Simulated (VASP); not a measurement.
CdTe, 2 atoms in the cell. The structure is cubic, space group F-43m (No. 216). The conventional cell has a = 6.429 Å, b = 6.429 Å, c = 6.429 Å, α = 90.00°, β = 90.00°, γ = 90.00°. Cd (site symmetry -43m) has 4 Te at 2.78 Å within 3.7 Å. Within 3.7 Å of Te (site symmetry -43m) lie 4 Cd at 2.78 Å.  This cell differs from its parent crystal: strain -2.0%.

* Program: VASP 6.6.1
* Task: single point
* Functional: r2SCAN
* Potentials or basis: VASP PAW PBE potentials, release 64 (Cd, Te)
* Cutoff: 520 eV
* k mesh: 6 × 6 × 6
* Occupations: fermi-dirac, width 0.02 eV
* Spin: non-collinear spin, zero start, spin-orbit coupling
* Starting moments: [[0.0, 0.0, 0.0], [0.0, 0.0, 0.0]] μB
* Dipole correction: no
* Further INCAR settings: ALGO = Normal; EDIFF = 1e-07; NBANDS = 30

Potentials or basis: VASP PAW PBE potentials, release 64 (Cd, Te).

The run is started by

```bash
$ cat potpaw_PBE.64/Cd/POTCAR potpaw_PBE.64/Te/POTCAR > POTCAR
$ cp INCAR.step1 INCAR
$ mpirun -np 1 vasp_ncl > vasp.out
$ cp INCAR.step2 INCAR
$ mpirun -np 1 vasp_ncl > vasp.out
```

Hardware: 1 thread of Intel(R) Xeon(R) Platinum 8375C CPU @ 2.90GHz (Ice Lake), on a shared host.

**Question.** How long does it take, and how much memory?

**Answer.** It took 7.6 min on 1 thread of Intel(R) Xeon(R) Platinum 8375C CPU @ 2.90GHz (Ice Lake), on a shared host, peak memory 0.49 GiB. Counts: k points 22.
